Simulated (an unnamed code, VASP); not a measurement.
Given: the input of a run of VASP 6.6.1 on ZnCu2SnS4.

Contents of INCAR:

```
PREC = Accurate ; ENCUT = 520
EDIFF = 1E-6 ; ISMEAR = -1
SIGMA = 0.05 ; LREAL = False
LASPH = True ; NELM = 80
ALGO = Normal ; ISIF = 2
LWAVE = False ; LCHARG = False
GGA = PS ; NBANDS = 46
```

File KPOINTS:

```
regular mesh
0
Gamma
  7 7 7
```

POSCAR

```
ZnCu2SnS4
1.0
   -2.6803779309      2.6803779309      5.3514829043
    2.6803779309     -2.6803779309      5.3514829043
    2.6803779309      2.6803779309     -5.3514829043
Sn Zn Cu S
1 1 2 4
Direct
    0.5000000000      0.5000000000      0.0000000000
    0.2500000000      0.7500000000      0.5000000000
    0.7500000000      0.2500000000      0.5000000000
    0.0000000000      0.0000000000      0.0000000000
    0.6279900000      0.6283900000      0.5128000000
    0.8848100000      0.3720100000      0.0004000000
    0.1155900000      0.1151900000      0.4872000000
    0.3716100000      0.8844100000      0.9996000000
```

Potentials or basis: VASP PAW PBE potentials, release 64 (Sn_d, Zn, Cu, S).

Command:

```bash
$ cat potpaw_PBE.64/Sn_d/POTCAR potpaw_PBE.64/Zn/POTCAR potpaw_PBE.64/Cu/POTCAR potpaw_PBE.64/S/POTCAR > POTCAR
$ mpirun -np 1 vasp_std > vasp.out
```

Problem. Set up the same calculation for the unnamed code. Potentials there: all-electron LAPW, scalar-relativistic.

Solution. As run (the cutoff follows the program's own potentials):

File input.yaml:

```yaml
crystal:
  lattice:
    - [-2.6803779309, 2.6803779309, 5.3514829043]
    - [2.6803779309, -2.6803779309, 5.3514829043]
    - [2.6803779309, 2.6803779309, -5.3514829043]
  atoms:
    - { symbol: Sn, position: [0.5, 0.5, 0.0] }
    - { symbol: Zn, position: [0.25, 0.75, 0.5] }
    - { symbol: Cu, position: [0.75, 0.25, 0.5] }
    - { symbol: Cu, position: [0.0, 0.0, 0.0] }
    - { symbol: S, position: [0.62799, 0.62839, 0.5128] }
    - { symbol: S, position: [0.88481, 0.37201, 0.0004] }
    - { symbol: S, position: [0.11559, 0.11519, 0.4872] }
    - { symbol: S, position: [0.37161, 0.88441, 0.9996] }
kpoints:
  mp_grid: { grid: [7, 7, 7] }
scf:
  occupations: { method: fermi_dirac, width: 0.05 }
hamiltonian:
  xc: pbesol
  pseudopotentials: { kind: all_electron, lapw: { basis_error: 0.001 } }
output:
  forces: true
  stress: true
  eigenvalues: true
```

Potentials or basis: all-electron LAPW, scalar-relativistic.

The run is started by

```bash
$ dft run input.yaml --threads 4 --pin off --max-ram 12288MiB --backend cpu --events-out ev --progress --plain --runs-dir out
```

Both were run:

|  | VASP | unnamed code | unnamed code less VASP |
| --- | --- | --- | --- |
| gap on the k mesh at the Fermi level (eV) | 0.42 | 0.39 | -0.024 |
| least direct gap on the mesh (eV) | 0.42 | 0.39 | -0.024 |
| pressure (GPa) | 1.7 | 1.6 | -0.10 |
| traceless stress, the component that is largest in VASP (GPa) | -0.06 | -0.06 | +0.003 |
| rms of the force components (eV/Å) | 0.321 | 0.338 | +0.0162 |

VASP's potentials were made for PBE, not for PBEsol. Atom by atom the forces differ by 0.017 eV/Å (rms over components). The unnamed code ran all-electron here, and VASP with PAW potentials.

Time and hardware:

- unnamed code: 202 s of wall time on 4 threads of an Arm Neoverse V1, started by `dft run input.yaml --threads 4 --pin off --max-ram 12288MiB --backend cpu --events-out ev --progress --plain --runs-dir out`.

Each run was timed once on a shared host, so it is rough. A run may also have computed things that aren't shown. The unnamed code was a development build.
